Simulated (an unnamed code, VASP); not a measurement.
# One calculation of Hf2ZrGe3, two programs

```xyz
12
Lattice="5.7450 -5.0000 0.0000 5.7450 5.0000 0.0000 0.0000 0.0000 3.7800" Properties=species:S:1:pos:R:3 pbc="T T T"
Zr    5.7450    3.6000    0.9450
Zr    5.7450   -3.6000    2.8350
Hf    7.6600    1.4000    2.8350
Hf    7.6600   -1.4000    0.9450
Hf    3.8300   -1.4000    0.9450
Hf    3.8300    1.4000    2.8350
Ge    9.5750    0.7500    0.9450
Ge    9.5750   -0.7500    2.8350
Ge    5.7450   -0.7500    2.8350
Ge    5.7450    0.7500    0.9450
Ge    1.9150   -0.7500    2.8350
Ge    1.9150    0.7500    0.9450
```

Alike in both runs: task relaxation of cell and atoms; functional PBE; k mesh 2 × 2 × 4; occupations gaussian, width 0.2 eV; no spin polarisation.

|  | VASP | unnamed code |
| --- | --- | --- |
| version | VASP 6.6.1 | unnamed code |
| potentials or method | VASP PAW PBE potentials, release 64 (Zr_sv, Hf_pv, Ge_d) | scalar-relativistic, plane waves, PAW |
| plane-wave cutoff (eV) | 600 | 420 |
| valence electrons in the cell | 148 | 212 |

VASP gave:

- gap on the k mesh at the Fermi level, each at its own relaxed structure (eV): none
- relaxed volume (Å³/atom): 18.60
- relaxed length of the cell vector where the two differ most in proportion (Å): 3.947

Task: Estimate the unnamed code's values.

Result: gap on the k mesh at the Fermi level, each at its own relaxed structure (eV): none; relaxed volume (Å³/atom): 18.63; relaxed length of the cell vector where the two differ most in proportion (Å): 3.951.

A gap of «none» marks a metal or a gap that the smearing closes. VASP's potentials hold 148 valence electrons a cell and the unnamed code's 212, so a difference there can come from the potentials and not from the codes.

The k mesh is coarse, so the values compare programs but aren't converged. Spin-orbit coupling is off throughout.

Time and hardware:

- unnamed code: 71 s of wall time on 1 thread of an Intel Xeon 6975P-C (Granite Rapids), started by `dft run input.yaml --threads 1 --pin off --max-ram 2560MiB --backend cpu --events-out ev --progress --plain --runs-dir out`.

Each time is that of a single run on a host shared with other jobs, which can slow it. The unnamed code's time covers its whole relaxation, of 6 steps. The unnamed code was a development build. These times show the scale of the cost.
